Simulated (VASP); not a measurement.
## PtS2: single point with PBE+D3(BJ)

The system is PtS2.

```
Pt S
1.0
     3.58327    0.00000    0.00000
    -1.79164    3.10321    0.00000
     0.00000    0.00000    4.66283
Pt S
1 2
Cartesian
  0.0128 0.0000 0.0000
  -0.2110 2.0688 1.2065
  1.9246 1.0344 3.4564
```

This cell differs from its parent crystal: atoms displaced along several vibrational modes.

- Program: VASP 6.6.1
- Task: single point
- Functional: PBE
- Dispersion: D3(BJ)
- Potentials or basis: VASP PAW PBE potentials, release 64 (Pt, S)
- Cutoff: 500 eV
- k mesh: 12 × 12 × 8
- Occupations: gaussian, width 0.03 eV
- Spin: no spin polarisation
- Dipole correction: no
- Further INCAR settings: ALGO = Normal; EDIFF = 1e-06; NBANDS = 18

```
Pressure                   : 2.9 GPa
Largest force              : 2.287 eV/Å
Band gap on the k mesh     : zero (bands 11 and 12 overlap by 0.20 eV)
Dispersion energy per atom : -0.451 eV
```

Forces on the atoms (eV/Å):
```
Pt  -0.863  0.288 -0.334
S    2.125 -0.519  0.665
S   -1.263  0.231 -0.332
```

Stress tensor (GPa, compression positive):
```
 4.11 -5.25 10.38
-5.25  1.30 -2.64
10.38 -2.64  3.16
```

Levels at points of the mesh, in eV from the Fermi level:
| k point | band 8 | band 9 | band 10 | band 11 | band 12 | band 13 | band 14 | band 15 |
| --- | --- | --- | --- | --- | --- | --- | --- | --- |
| (0.00, 0.00, 0.00) | -2.45 | -2.02 | -1.01 | 0.17 | 0.75 | 1.89 | 3.76 | 5.17 |
| (0.50, 0.00, 0.00) | -3.50 | -3.42 | -3.16 | -2.82 | 0.38 | 2.74 | 5.60 | 6.57 |
| (0.00, 0.50, 0.00) | -3.79 | -3.61 | -3.28 | -2.74 | 0.89 | 2.17 | 5.78 | 6.09 |
| (0.50, 0.50, 0.00) | -3.82 | -3.74 | -3.50 | -2.70 | 1.42 | 2.01 | 5.11 | 6.07 |
| (0.00, 0.00, 0.50) | -3.24 | -2.10 | -1.90 | -1.41 | 2.05 | 2.54 | 5.27 | 6.95 |
| (0.50, 0.00, 0.50) | -3.29 | -3.11 | -2.92 | -0.97 | 1.18 | 1.97 | 4.50 | 4.67 |
| (0.00, 0.50, 0.50) | -3.60 | -3.18 | -2.94 | -1.16 | 0.66 | 2.02 | 4.61 | 5.15 |
| (0.50, 0.50, 0.50) | -3.65 | -3.26 | -3.03 | -1.83 | 0.47 | 1.72 | 5.34 | 5.84 |

Run time: 13 min on 1 thread of Oxide Virtual Turin-like Processor, with other jobs on the host, peak memory 0.54 GiB.

Caveat: the cell differs from its parent crystal (atoms displaced along several vibrational modes); spin-orbit coupling is left out, which moves the levels of the heavy elements; forces of over 1 eV/Å act on the atoms, so gaps and moduli don't describe the material at rest.
